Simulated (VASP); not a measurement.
System: AlCl3, in a box.

```xyz
4
Lattice="13.5921 0.0000 0.0000 0.0000 14.0921 0.0000 0.0000 0.0000 14.5921" Properties=species:S:1:pos:R:3 pbc="T T T"
Al    6.8363    7.1130    7.3063
Cl    5.5795    6.0703    8.5950
Cl    7.2862    6.3298    5.4323
Cl    7.6432    8.9390    7.8913
```

Base run:

* Program: VASP 6.6.1
* Functional: PBE
* Dispersion: D3(BJ)
* Potentials or basis: VASP PAW PBE potentials, release 64 (Al, Cl)
* Cutoff: 400 eV
* k mesh: 1 × 1 × 1
* Occupations: gaussian, width 0.005 eV
* Spin: no spin polarisation

Its results: gap between the frontier levels 5.63 eV; largest force 0.031 eV/Å.

Problem. The run is repeated on the same cell with these changes: functional from PBE to revPBE. What comes out?

Solution. Gap between the frontier levels 5.71 eV; largest force 0.069 eV/Å.

Caveats: the PAW data sets were made with another functional, which shifts forces and pressure a little (at least some runs).

Wall time of the runs with 4 atoms in the input: PBE+D3(BJ) single point, 2 min; revPBE+D3(BJ) single point, 2.2 min. They ran on one MPI rank of Intel Xeon Platinum 8375C (Ice Lake). Launch command: `mpirun -np 1 vasp_gam > vasp.out`. This isn't a like-for-like benchmark. The hosts were shared with other jobs.
